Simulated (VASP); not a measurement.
# TiVC4N4 (P-43m) in VASP: relaxation of cell and atoms with PBE

Aim: the relaxation of cell and atoms of TiVC4N4 with PBE.

Program: VASP 6.6.1. These are calculated values, not measurements. Logs are shortened: lines on timing, memory, paths and dates and some standing lists are left out, and cuts for length are marked.

### Step 1. The cell of the first run

Symmetry: P-43m, No. 215, cubic system. Conventional cell: a = 5.907 Å, b = 5.907 Å, c = 5.907 Å, α = 90.00°, β = 90.00°, γ = 90.00°. Ti (site symmetry -43m) has 4 C at 1.94 Å within 2.6 Å. Within 2.7 Å of V (site symmetry -43m) lie 4 N at 2.01 Å. C (site symmetry 3m) has 1 N at 1.17 Å within 1.6 Å. Within 1.6 Å of N (site symmetry 3m) lie 1 C at 1.17 Å.

### Step 2. Relaxation of cell and atoms, PBE, collinear spin, ferromagnetic start

Contents of INCAR:

```
ALGO = Normal
EDIFF = 1E-7
EDIFFG = -0.04
ENCUT = 600
GGA = PE
IBRION = 2
ISIF = 3
ISMEAR = 0
ISPIN = 2
LASPH = T
LCHARG = F
LMAXMIX = 4
LORBIT = 11
LREAL = F
LWAVE = F
MAGMOM = 1 2 0 0 0 0 0 0 0 0
NELM = 150
NSW = 90
PREC = Accurate
SIGMA = 0.1
```

Contents of KPOINTS:

```
k-points
0
Gamma
  4 4 4
```

Contents of POSCAR:

```
TiVC4N4
1.0
    5.9068706000      0.0000000000      0.0000000000
    0.0000000000      5.9068706000      0.0000000000
    0.0000000000      0.0000000000      5.9068706000
Ti V C N
1 1 4 4
Direct
    0.0000000000      0.0000000000      0.0000000000
    0.5000000000      0.5000000000      0.5000000000
    0.1894243000      0.1894243000      0.1894243000
    0.1894243000      0.8105757000      0.8105757000
    0.8105757000      0.1894243000      0.8105757000
    0.8105757000      0.8105757000      0.1894243000
    0.3037826200      0.3037826200      0.3037826200
    0.3037826200      0.6962173800      0.6962173800
    0.6962173800      0.3037826200      0.6962173800
    0.6962173800      0.6962173800      0.3037826200
```

Potentials or basis: VASP PAW PBE potentials, release 64 (Ti_sv, V_sv, C, N).

On the command line:

```sh
cat potpaw_PBE.64/Ti_sv/POTCAR potpaw_PBE.64/V_sv/POTCAR potpaw_PBE.64/C/POTCAR potpaw_PBE.64/N/POTCAR > POTCAR
mpirun -np 1 vasp_std > vasp.out
```

OUTCAR:

```text
EDIFF = 1E-7
   EDIFFG = -0.04
   ENCUT = 600
   GGA = PE
   IBRION = 2
   ISIF = 3
   ISMEAR = 0
   ISPIN = 2
   LASPH = T
   LORBIT = 11
   LREAL = F
   NELM = 150
   NSW = 90
   PREC = Accurate

 ion  position               nearest neighbor table
   1  0.000  0.000  0.000-   3 1.94   4 1.94   5 1.94   6 1.94
   2  0.500  0.500  0.500-   7 2.01   8 2.01   9 2.01  10 2.01
   3  0.189  0.189  0.189-   7 1.17   1 1.94
   4  0.189  0.811  0.811-   8 1.17   1 1.94
   5  0.811  0.189  0.811-   9 1.17   1 1.94
   6  0.811  0.811  0.189-  10 1.17   1 1.94
   7  0.304  0.304  0.304-   3 1.17   2 2.01
   8  0.304  0.696  0.696-   4 1.17   2 2.01
   9  0.696  0.304  0.696-   5 1.17   2 2.01
  10  0.696  0.696  0.304-   6 1.17   2 2.01

  LATTYP: Found a simple cubic cell.
 ALAT       =     5.9068706000

  Lattice vectors:

 A1 = (   5.9068706000,   0.0000000000,   0.0000000000)
 A2 = (   0.0000000000,   5.9068706000,   0.0000000000)
 A3 = (   0.0000000000,   0.0000000000,   5.9068706000)

Analysis of symmetry for initial positions (statically):
=====================================================================
 Subroutine PRICEL returns:
 Original cell was already a primitive cell.

 Routine SETGRP: Setting up the symmetry group for a
 simple cubic supercell.

 Subroutine GETGRP returns: Found 24 space group operations
 (whereof 24 operations were pure point group operations)
 out of a pool of 48 trial point group operations.

The static configuration has the point symmetry T_d .

Analysis of symmetry for dynamics (positions and initial velocities):
=====================================================================
 Subroutine PRICEL returns:
 Original cell was already a primitive cell.

 Routine SETGRP: Setting up the symmetry group for a
 simple cubic supercell.

 Subroutine GETGRP returns: Found 24 space group operations
 (whereof 24 operations were pure point group operations)
 out of a pool of 48 trial point group operations.

The dynamic configuration has the point symmetry T_d .

Analysis of structural, dynamic, and magnetic symmetry:
=====================================================================
 Subroutine PRICEL returns:
 Original cell was already a primitive cell.

[... 154 lines left out ...]
  ext. energy  EPLUGINS =         0.00000000
  ---------------------------------------------------
  free energy    TOTEN  =       -83.95893644 eV

  energy without entropy =      -83.92554572  energy(sigma->0) =      -83.94224108

------------------------ aborting loop because EDIFF is reached ----------------------------------------

  FORCE on cell =-STRESS in cart. coord.  units (eV):
  Direction    XX          YY          ZZ          XY          YZ          ZX
  --------------------------------------------------------------------------------------
  -------------------------------------------------------------------------------------
  Total        6.9040879      6.9040879      6.9040879      0.0000000      0.0000000     -0.0000000
  in kB       53.6715979     53.6715979     53.6715979      0.0000000      0.0000000     -0.0000000
  external PRESSURE =      53.6715979 kB  Pullay stress =       0.0000000 kB
[... 31 lines left out ...]
--------------------------------------- Ionic step        2  -------------------------------------------

 number of electron      60.9999996 magnetization       0.3872078

 E-fermi :  -0.4728     XC(G=0):  -6.9735

 val. band max:       -0.4796250841   @ k =   0.5000   0.0000   0.0000
 cond. band min:      -0.4443105201   @ k =   0.5000   0.5000   0.0000
 fundamental gap:      0.0353145640
 Fermi energy:        -0.4728090470

 spin component 1

 k-point     1 :       0.0000    0.0000    0.0000
  band No.  band energies     occupation
      1     -65.7118      1.00000
      2     -57.1531      1.00000
      3     -39.5626      1.00000
      4     -39.5626      1.00000
      5     -39.5626      1.00000
      6     -33.4548      1.00000
[... 893 lines left out ...]
  FREE ENERGIE OF THE ION-ELECTRON SYSTEM (eV)
  ---------------------------------------------------
  free  energy   TOTEN  =       -84.2113385804 eV

  energy  without entropy=      -84.1758195559  energy(sigma->0) =      -84.19357907

[... ionic steps 4 to 13 ...]

--------------------------------------- Ionic step       14  -------------------------------------------

 number of electron      60.9999990 magnetization      -0.1048490

------------------------ aborting loop because EDIFF is reached ----------------------------------------
[... 83 lines left out ...]
--------------------------------------- Ionic step       16  -------------------------------------------

 number of electron      60.9999990 magnetization      -0.1243087

 Free energy of the ion-electron system (eV)
  ---------------------------------------------------
  ext. energy  EPLUGINS =         0.00000000
  ---------------------------------------------------
  free energy    TOTEN  =       -84.95920987 eV

  energy without entropy =      -84.93008118  energy(sigma->0) =      -84.94464553

 E-fermi :   0.5791     XC(G=0):  -7.1490

 val. band max:        0.5752068663   @ k =   0.2500   0.0000   0.0000
 cond. band min:       0.6310310436   @ k =   0.5000   0.2500   0.2500
 fundamental gap:      0.0558241773
 Fermi energy:         0.5790564867

 spin component 1

 k-point     1 :       0.0000    0.0000    0.0000
  band No.  band energies     occupation
      1     -64.8377      1.00000
      2     -56.1082      1.00000
      3     -38.7306      1.00000
      4     -38.7306      1.00000
      5     -38.7305      1.00000
      6     -32.3947      1.00000
[... 849 lines left out ...]
  FREE ENERGIE OF THE ION-ELECTRON SYSTEM (eV)
  ---------------------------------------------------
  free  energy   TOTEN  =       -84.9592098731 eV

  energy  without entropy=      -84.9300811847  energy(sigma->0) =      -84.94464553

 reached required accuracy - stopping structural energy minimisation

 total charge

# of ion       s       p       d       tot
------------------------------------------
    1        2.209   6.164   1.937  10.310
    2        2.284   6.270   3.121  11.675
    3        0.958   1.594   0.000   2.552
    4        0.958   1.594   0.000   2.552
    5        0.958   1.594   0.000   2.552
    6        0.958   1.594   0.000   2.552
    7        1.296   2.597   0.000   3.893
    8        1.296   2.597   0.000   3.893
    9        1.296   2.597   0.000   3.893
   10        1.296   2.597   0.000   3.893
--------------------------------------------------
tot         13.508  29.198   5.058  47.764

 magnetization (x)

# of ion       s       p       d       tot
------------------------------------------
    1       -0.007  -0.008  -0.724  -0.739
    2        0.008   0.004   0.879   0.891
    3        0.005   0.031   0.000   0.036
    4        0.005   0.031   0.000   0.036
    5        0.005   0.031   0.000   0.036
    6        0.005   0.031   0.000   0.036
    7       -0.004  -0.055   0.000  -0.059
    8       -0.004  -0.055   0.000  -0.059
    9       -0.004  -0.055   0.000  -0.059
   10       -0.004  -0.055   0.000  -0.059
--------------------------------------------------
tot          0.007  -0.103   0.155   0.059
```

OSZICAR:

```text
N       E                     dE             d eps       ncg     rms          rms(c)
DAV:   1     0.677593450922E+03    0.67759E+03   -0.32446E+04  1608   0.165E+03
DAV:   2    -0.259458051205E+02   -0.70354E+03   -0.68657E+03  2016   0.432E+02
DAV:   3    -0.979538732630E+02   -0.72008E+02   -0.70951E+02  2154   0.144E+02
DAV:   4    -0.101160010656E+03   -0.32061E+01   -0.31429E+01  2226   0.285E+01
[... 242 lines left out ...]
DAV:   4    -0.849592067089E+02   -0.16414E-04   -0.13596E-04  2034   0.609E-02    0.586E-02
DAV:   5    -0.849592098775E+02   -0.31686E-05   -0.15158E-05  2140   0.276E-02    0.182E-02
DAV:   6    -0.849592102286E+02   -0.35112E-06   -0.11629E-05  2102   0.165E-02    0.764E-03
DAV:   7    -0.849592099003E+02    0.32831E-06   -0.32946E-06  1918   0.862E-03    0.212E-03
DAV:   8    -0.849592098731E+02    0.27164E-07   -0.20168E-07  1196   0.269E-03
  16 F= -.84959210E+02 E0= -.84944646E+02  d E =-.487053E-03  mag=    -0.1244
```

CONTCAR:

```text
TiVC4N4
   1.00000000000000
     5.9573849915868982    0.0000000000000000    0.0000000000000000
     0.0000000000000000    5.9573849915868982   -0.0000000000000000
    -0.0000000000000000   -0.0000000000000000    5.9573849915868982
  Ti              V               C               N
     1     1     4     4
Direct
     0.0000000000000000    0.0000000000000000    0.0000000000000000
     0.5000000000000000    0.5000000000000000    0.5000000000000000
     0.2010732226571162    0.2010732226571162    0.2010732226571162
     0.2010732226571162    0.7989267773428839    0.7989267773428839
     0.7989267773428839    0.2010732226571162    0.7989267773428839
     0.7989267773428839    0.7989267773428839    0.2010732226571162
     0.3168442333073047    0.3168442333073047    0.3168442333073047
     0.3168442333073047    0.6831557666926951    0.6831557666926950
     0.6831557666926951    0.3168442333073047    0.6831557666926951
     0.6831557666926951    0.6831557666926951    0.3168442333073047

  0.00000000E+00  0.00000000E+00  0.00000000E+00
  0.00000000E+00  0.00000000E+00  0.00000000E+00
  0.00000000E+00  0.00000000E+00  0.00000000E+00
  0.00000000E+00  0.00000000E+00  0.00000000E+00
  0.00000000E+00  0.00000000E+00  0.00000000E+00
  0.00000000E+00  0.00000000E+00  0.00000000E+00
  0.00000000E+00  0.00000000E+00  0.00000000E+00
  0.00000000E+00  0.00000000E+00  0.00000000E+00
  0.00000000E+00  0.00000000E+00  0.00000000E+00
  0.00000000E+00  0.00000000E+00  0.00000000E+00
```

Wall time 85 min (1 thread of Oxide Virtual Turin-like, shared host); peak memory 0.48 GiB.

What came out:

* Free energy: -84.9592 eV
* Relaxed volume: 21.14 Å³/atom
* Relaxed cell: a = 5.957 Å, b = 5.957 Å, c = 5.957 Å, α = 90.00°, β = 90.00°, γ = 90.00°
* Space group after relaxing (to 0.1 Å): P-43m (No. 215)
* Energy gained by relaxing: 100.0 meV/atom
* Ionic steps: 16
* Pressure after relaxing: 0.0 GPa
* Net moment: -0.12 μB per cell
* Site moments: Ti -0.74; V +0.89; C +0.04; N -0.06 μB
* Valence electrons inside the program's atomic spheres: Ti 10.31; V 11.68; C 2.55; N 3.89

The path:
```tsv
step	energy change (eV)	largest force (eV/Å)	pressure (GPa)	volume (Å³)
1	0.0000	3.3380	5.37	206.10
2	2.9418	9.2379	-13.21	227.38
3	-0.2524	3.5845	-0.61	210.13
4	-0.8652	1.7447	-3.12	219.64
5	-0.8855	1.4415	-3.42	221.81
6	-0.2002	6.8355	7.59	213.12
7	-0.9448	0.4172	-1.34	219.74
8	-0.9448	0.4502	-1.29	219.69
9	-0.9773	0.3034	-0.88	216.52
10	-0.9994	0.0807	-0.10	211.82
11	-0.9996	0.0938	0.00	211.26
12	-0.9996	0.0901	-0.02	211.42
13	-0.9993	0.2056	0.27	211.26
14	-0.9998	0.0812	0.09	211.36
15	-1.0001	0.0455	0.07	211.39
16	-1.0003	0.0013	0.04	211.43
```

Final structure:
```yaml
crystal:
  lattice:
    - [5.95738, 0.00000, 0.00000]
    - [0.00000, 5.95738, 0.00000]
    - [0.00000, 0.00000, 5.95738]
  atoms:
    - { symbol: Ti, position: [0.00000, 0.00000, 0.00000] }
    - { symbol: V, position: [0.50000, 0.50000, 0.50000] }
    - { symbol: C, position: [0.20107, 0.20107, 0.20107] }
    - { symbol: C, position: [0.20107, 0.79893, 0.79893] }
    - { symbol: C, position: [0.79893, 0.20107, 0.79893] }
    - { symbol: C, position: [0.79893, 0.79893, 0.20107] }
    - { symbol: N, position: [0.31684, 0.31684, 0.31684] }
    - { symbol: N, position: [0.31684, 0.68316, 0.68316] }
    - { symbol: N, position: [0.68316, 0.31684, 0.68316] }
    - { symbol: N, position: [0.68316, 0.68316, 0.31684] }
```

With open d or f shells a metallic result of PBE can be an artefact of self-interaction; +U or a hybrid may open a gap.
